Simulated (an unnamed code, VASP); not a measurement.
## SnSe2: VASP beside the unnamed code

```
CELL_PARAMETERS angstrom
7.67810 0.00000 0.00000
-3.83905 6.64943 0.00000
0.00000 0.00000 21.79420
ATOMIC_POSITIONS crystal
Se 0.33333 0.16667 0.36707
Se 0.33333 0.66667 0.36707
Se 0.83333 0.16667 0.36707
Se 0.83333 0.66667 0.36707
Se 0.16669 0.33399 0.51366
Se 0.16643 0.83354 0.51326
Se 0.66615 0.33322 0.51360
Se 0.66827 0.83290 0.51303
Sn 0.99960 0.00089 0.43969
Sn 0.99942 0.49924 0.44024
Sn 0.50054 0.99990 0.44033
Sn 0.50007 0.49974 0.44076
```

Alike in both runs: task single point; functional PBE; dispersion D3(BJ); k mesh 3 × 3 × 1; occupations gaussian, width 0.05 eV; no spin polarisation.

|  | VASP | unnamed code |
| --- | --- | --- |
| version | VASP 6.6.1 | unnamed code |
| potentials or method | VASP PAW PBE potentials, release 64 (Se, Sn_d) | scalar-relativistic, plane waves, PAW |
| plane-wave cutoff (eV) | 400 | 420 |
| valence electrons in the cell | 104 | 184 |

VASP gave:

```
gap on the k mesh at the Fermi level (eV) : 0.78
least direct gap on the mesh (eV)         : 0.85
rms of the force components (eV/Å)        : 0.045
```

Problem. Which values does the unnamed code return?

Solution. gap on the k mesh at the Fermi level (eV): 0.79; least direct gap on the mesh (eV): 0.85; rms of the force components (eV/Å): 0.044.

VASP's potentials hold 104 valence electrons a cell and the unnamed code's 184, so a difference there can come from the potentials and not from the codes.

Run times:

- unnamed code: 22 s of wall time on 4 threads of an Arm Neoverse V2, started by `dft run input.yaml --threads 4 --pin off --max-ram 10240MiB --backend cpu --events-out ev --progress --plain --runs-dir out`.

Each time is that of a single run on a shared host, so it is rough. A time includes anything else that the run computed. The unnamed code was a development build.
